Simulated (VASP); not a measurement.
As, 2 atoms in the cell. Symmetry: Fd-3m, No. 227, cubic system. Conventional cell: a = 5.749 Å, b = 5.749 Å, c = 5.749 Å, α = 90.00°, β = 90.00°, γ = 90.00°. Within 3.3 Å of As (site symmetry -43m) lie 4 As at 2.49 Å. This isn't the form of As at room conditions, which is rhombohedral.

- Program: VASP 6.6.1
- Task: relaxation of cell and atoms
- Functional: LDA
- Potentials or basis: VASP PAW LDA potentials, release 64 (As)
- Cutoff: 500 eV
- k mesh: 13 × 13 × 13
- Occupations: fermi-dirac, width 0.05 eV
- Spin: no spin polarisation
- Dipole correction: no
- Further INCAR settings: ALGO = Normal; EDIFF = 1e-07; IBRION = 2; EDIFFG = -0.005; NSW = 60; ISIF = 3

Potentials or basis: VASP PAW LDA potentials, release 64 (As).

Launch:

```sh
$ cat potpaw_LDA.64/As/POTCAR > POTCAR
$ mpirun -np 1 vasp_std > vasp.out
```

Hardware: 1 thread of Intel(R) Xeon(R) Processor (Emerald Rapids), on a shared host.

Q: How long does it take, and how much memory?

A: It took 46 s on 1 thread of Intel(R) Xeon(R) Processor (Emerald Rapids) (shared host), peak memory 0.17 GiB. Counts: scf iterations 25, k points 84, ion steps 3.
